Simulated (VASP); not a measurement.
# ZrSe2 in VASP: single point with PBE

Aim: the single point of ZrSe2 with PBE.

All numbers are computed with VASP 6.6.1; they aren't measurements. Logs are shortened: lines on timing, memory, paths and dates and some standing lists are left out, and cuts for length are marked.

## 1. The cell of the first run

The cell holds a slab with vacuum, 3 atoms: a = 3.711 Å, b = 3.711 Å, c = 24.260 Å, α = 90.00°, β = 90.00°, γ = 120.00°.

## 2. Single point, PBE

Contents of INCAR:

```
SYSTEM = ZrSe2
PREC = Accurate
ENCUT = 400
EDIFF = 1E-6
ISMEAR = 0
SIGMA = 0.04
LREAL = .False.
LASPH = .True.
NELM = 120
ALGO = Normal
ISIF = 2
LWAVE = .False.
LCHARG = .False.
LDIPOL = .True.
IDIPOL = 3
DIPOL = 0.5 0.5 0.624
GGA = PE
NBANDS = 19
GGA_COMPAT = .False.
NELMDL = -8
```

Contents of KPOINTS:

```
regular mesh
0
Gamma
  12 12 1
  0 0 0
```

Contents of POSCAR:

```
ZrSe2
1.0
    3.7110028940      0.0000000000      0.0000000000
   -1.8555014470      3.2138227797      0.0000000000
    0.0000000000      0.0000000000     24.2600000000
Se Zr
2 1
Direct
    0.0000000000      0.0000000000      0.5576252776
    0.3333333333      0.6666666667      0.6905012829
    0.6666666667      0.3333333333      0.6240422872
```

Potentials or basis: VASP PAW PBE potentials, release 64 (Se, Zr_sv).

Run with:

```console
cat potpaw_PBE.64/Se/POTCAR potpaw_PBE.64/Zr_sv/POTCAR > POTCAR
mpirun -np 1 vasp_std > vasp.out
```

OUTCAR:

```text
SYSTEM = ZrSe2
   PREC = Accurate
   ENCUT = 400
   EDIFF = 1E-6
   ISMEAR = 0
   LREAL = .False.
   LASPH = .True.
   NELM = 120
   ISIF = 2
   GGA = PE
   NELMDL = -8

 ion  position               nearest neighbor table
   1  0.000  0.000  0.558-   3 2.68   3 2.68   3 2.68
   2  0.333  0.667  0.691-   3 2.68   3 2.68   3 2.68
   3  0.667  0.333  0.624-   1 2.68   1 2.68   1 2.68   2 2.68   2 2.68   2 2.68

  LATTYP: Found a hexagonal cell.
 ALAT       =     3.7110028940
 C/A-ratio  =     6.5373163786

  Lattice vectors:

 A1 = (   3.7110028940,   0.0000000000,   0.0000000000)
 A2 = (  -1.8555014470,   3.2138227797,   0.0000000000)
 A3 = (   0.0000000000,   0.0000000000,  24.2600000000)

Analysis of symmetry for initial positions (statically):
=====================================================================
 Subroutine PRICEL returns:
 Original cell was already a primitive cell.

 Routine SETGRP: Setting up the symmetry group for a
 hexagonal supercell.

 Subroutine GETGRP returns: Found  6 space group operations
 (whereof  6 operations were pure point group operations)
 out of a pool of 24 trial point group operations.

The static configuration has the point symmetry C_3v.

Analysis of symmetry for dynamics (positions and initial velocities):
=====================================================================
 Subroutine PRICEL returns:
 Original cell was already a primitive cell.

 Routine SETGRP: Setting up the symmetry group for a
 hexagonal supercell.

 Subroutine GETGRP returns: Found  6 space group operations
 (whereof  6 operations were pure point group operations)
 out of a pool of 24 trial point group operations.

The dynamic configuration has the point symmetry C_3v.

 Subroutine INISYM returns: Found  6 space group operations
 (whereof  6 operations are pure point group operations),
 and found     1 'primitive' translations

----------------------------------------------------------------------------------------

                                     Primitive cell

  volume of cell :     289.3370

  direct lattice vectors                    reciprocal lattice vectors
     3.711002894  0.000000000  0.000000000     0.269468936  0.155577963  0.000000000
    -1.855501447  3.213822780  0.000000000     0.000000000  0.311155925  0.000000000
[... 83 lines left out ...]
   EDIFFG = 0.1E-04   stopping-criterion for IOM
   NSW    =      0    number of steps for IOM
   IBRION =     -1    ionic relax: 0-MD 1-quasi-New 2-CG
   NFREE  =      0    steps in history (QN), initial steepest desc. (CG)
   ISIF   =      2    stress and relaxation
   ISYM   =      2    0-nonsym 1-usesym 2-fastsym
   POTIM  = 0.5000    time-step for ionic-motion
   TEBEG  =    0.0;   TEEND  =   0.0 temperature during run
   PSTRESS=    0.0 pullay stress
   NELECT =      24.0000    total number of electrons
   NUPDOWN=      -1.0000    fix difference up-down
   EMIN   =  10.00;   EMAX   =-10.00  energy-range for DOS
   EFERMI =   0.00;   METHOD = LEGACY
   ISMEAR =     0;   SIGMA  =   0.04  broadening in eV -4-tet -1-fermi 0-gaus
   EFERMI_NEDOS =   21; number of points for ismear=-14 and -15
   IALGO  =     38    algorithm
   IMIX   =      4    mixing-type and parameters
     AMIX     =   0.40;   BMIX     =  1.00
     AMIX_MAG =   1.60;   BMIX_MAG =  1.00
  volume/ion in A,a.u.               =      96.45       650.85
  Fermi-wavevector in a.u.,A,eV,Ry     =   0.713966  1.349199  6.935526  0.509747
  Thomas-Fermi vector in A             =   1.801742
   LORBIT       =      0    0 simple, 1 ext, 2 COOP (PROOUT), +10 PAW based schemes
   GGA     = PE    functional components
   LHFCALC =     F    Hartree Fock is set to
   AEXX    =    0.0000 exact exchange contribution
   IVDW    =     0    specifies the selected vdW correction
   LEPSILON=     F    determine dielectric tensor
   LRPA    =     F    only Hartree local field effects (RPA)
 non-spin polarized calculation
 Gauss-broadening in eV      SIGMA  =   0.04
  energy-cutoff  :      400.00
  volume of cell :      289.34
 maximum number of plane-waves:      5358
   NGX = 13   NGY = 13   NGZ = 79

 dipolmoment           0.000000      0.000000     -0.000001 electrons x Angstroem

 number of electron      23.9999996 magnetization

 dipolmoment           0.000000      0.000000      0.000161 electrons x Angstroem

 Free energy of the ion-electron system (eV)
  ---------------------------------------------------
  ext. energy  EPLUGINS =         0.00000000
  ---------------------------------------------------
  free energy    TOTEN  =       -19.55762400 eV

  energy without entropy =      -19.55762379  energy(sigma->0) =      -19.55762390

 E-fermi :  -2.6963     XC(G=0):  -2.9142

 val. band max:       -2.8093476328   @ k =   0.0000   0.0000   0.0000
 cond. band min:      -2.5804972003   @ k =   0.5000   0.0000   0.0000
 fundamental gap:      0.2288504325
 Fermi energy:        -2.6962654981

 k-point     1 :       0.0000    0.0000    0.0000
  band No.  band energies     occupation
      1     -52.2607      2.00000
      2     -30.3205      2.00000
      3     -30.1940      2.00000
      4     -30.1940      2.00000
      5     -15.9900      2.00000
      6     -15.1058      2.00000
[... 395 lines left out ...]
      6     -14.8488      2.00000
[... 11 lines left out ...]
     18       4.3446      0.00000
     19       5.0540      0.00000

------------------------ aborting loop because EDIFF is reached ----------------------------------------

 vacuum level on the upper side and lower side of the slab       (xc-potential included)        -0.085        -0.084

  FORCE on cell =-STRESS in cart. coord.  units (eV):
  Direction    XX          YY          ZZ          XY          YZ          ZX
  --------------------------------------------------------------------------------------
  -------------------------------------------------------------------------------------
  Total        1.6529873      1.6529873      0.3452009      0.0000000      0.0000000      0.0000000
  in kB        9.1532659      9.1532659      1.9115185      0.0000000      0.0000000      0.0000000
  external PRESSURE =       6.7393501 kB  Pullay stress =       0.0000000 kB

 VOLUME and BASIS-vectors are now :
 -----------------------------------------------------------------------------
  energy-cutoff  :      400.00
  volume of cell :      289.34
      direct lattice vectors                 reciprocal lattice vectors
     3.711002894  0.000000000  0.000000000     0.269468936  0.155577963  0.000000000
    -1.855501447  3.213822780  0.000000000     0.000000000  0.311155925  0.000000000
     0.000000000  0.000000000 24.260000000     0.000000000  0.000000000  0.041220115

 POSITION                                       TOTAL-FORCE (eV/Angst)
 -----------------------------------------------------------------------------------
      0.00000      0.00000     13.52799        -0.000000      0.000000     -0.124474
     -0.00000      2.14255     16.75156        -0.000000     -0.000000      0.116929
      1.85550      1.07127     15.13927         0.000000     -0.000000      0.007545
 -----------------------------------------------------------------------------------
    total drift:                               -0.000000      0.000000      0.000092

  FREE ENERGIE OF THE ION-ELECTRON SYSTEM (eV)
  ---------------------------------------------------
  free  energy   TOTEN  =       -19.5576240042 eV

  energy  without entropy=      -19.5576237900  energy(sigma->0) =      -19.55762390

 vacuum level on the upper side and lower side of the slab         2.490         2.488
```

OSZICAR:

```text
N       E                     dE             d eps       ncg     rms          rms(c)
DAV:   1     0.132697381167E+03    0.13270E+03   -0.92789E+03   954   0.767E+02
DAV:   2    -0.493869593329E+01   -0.13764E+03   -0.13373E+03   946   0.193E+02
DAV:   3    -0.207129598371E+02   -0.15774E+02   -0.15705E+02  1356   0.543E+01
DAV:   4    -0.210918455969E+02   -0.37889E+00   -0.37799E+00  1025   0.796E+00
[... 15 lines left out ...]
DAV:  20    -0.195575940658E+02   -0.37251E-04   -0.14203E-06   790   0.438E-03    0.955E-04
DAV:  21    -0.195576143926E+02   -0.20327E-04   -0.77329E-07   798   0.237E-03    0.819E-04
DAV:  22    -0.195576213406E+02   -0.69480E-05   -0.25838E-07   715   0.138E-03    0.342E-04
DAV:  23    -0.195576232236E+02   -0.18830E-05   -0.48659E-08   716   0.584E-04    0.151E-04
DAV:  24    -0.195576240042E+02   -0.78065E-06   -0.22281E-08   608   0.382E-04
   1 F= -.19557624E+02 E0= -.19557624E+02  d E =-.214219E-06
```

Wall time 3.8 min (1 thread of Intel Xeon 8481C, shared host); peak memory 0.32 GiB.

Results:

| Quantity | Value |
| --- | --- |
| Free energy | -19.5576 eV |
| Largest force | 0.124 eV/Å |
| Band gap on the k mesh | 0.23 eV (least direct gap 1.07 eV) |

Forces in eV/Å, atoms in the order of the input:
```
Se   0.000  0.000 -0.124
Se   0.000  0.000  0.117
Zr   0.000  0.000  0.008
```

Caveat: semilocal functionals underestimate gaps, and a narrow one can read as zero.
